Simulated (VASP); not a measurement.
Write the native input for VASP 6.6.1 that does the following.

```yaml
Task: single point
Functional: PBEsol
Dispersion: D3(BJ)
Potentials_or_basis: VASP PAW PBE potentials, release 64 (Ta_sv_GW, N)
Cutoff: 700 eV
k_mesh: 6 × 6 × 8
Occupations: gaussian, width 0.05 eV
Spin: collinear spin
Starting_moments: "[0.05, -0.05, -0.05, 0.0, 0.0, 0.0] μB"
Dipole_correction: no
Further_INCAR_settings: ALGO = Normal; EDIFF = 1e-06; NBANDS = 40
```

The structure of TaN lies in POSCAR:

```
TaN
1.0
    5.1170781376      0.0000000000      0.0000000000
   -2.5585390688      4.4315196603      0.0000000000
    0.0000000000      0.0000000000      2.8937022294
Ta N
3 3
Direct
    0.0000000000      0.0000000000      0.0000000000
    0.3333333333      0.6666666667      0.5000000000
    0.6666666667      0.3333333333      0.5000000000
    0.5000000000      0.0000000000      0.0000000000
    0.5000000000      0.5000000000      0.0000000000
    0.0000000000      0.5000000000      0.0000000000
```

One way to write it, as run:

INCAR

```
PREC = Accurate
ENCUT = 700
EDIFF = 1E-6
ISMEAR = 0
SIGMA = 0.05
LREAL = False
LASPH = True
NELM = 200
ALGO = Normal
ISIF = 2
LWAVE = False
LCHARG = False
ISPIN = 2
MAGMOM = 0.05 -0.05 -0.05 0 0 0
LORBIT = 11
LMAXMIX = 4
GGA = PS
IVDW = 12
NBANDS = 40
GGA_COMPAT = False
```

KPOINTS

```
regular mesh
0
Gamma
  6 6 8
```

Potentials or basis: VASP PAW PBE potentials, release 64 (Ta_sv_GW, N).

Run with:

```console
$ cat potpaw_PBE.64/Ta_sv_GW/POTCAR potpaw_PBE.64/N/POTCAR > POTCAR
$ mpirun -np 1 vasp_std > vasp.out
```

Results of the run:

- Pressure: 5.4 GPa
- Band gap on the k mesh: zero (filled and empty bands overlap)
- Net moment: 0.00 μB per cell
- Valence electrons inside the program's atomic spheres: Ta 11.45, 12.00 (each value once); N 3.79
- Dispersion energy per atom: -0.452 eV

Caveat: the cell stands under pressure; the PAW data sets were made with another functional, which shifts forces and pressure a little; spin-orbit coupling is left out, which moves the levels of the heavy elements.

It took 7.4 min on 1 thread of Intel(R) Xeon(R) Platinum 8259CL CPU @ 2.50GHz (Skylake/Cascade Lake) (shared host), peak memory 0.44 GiB.
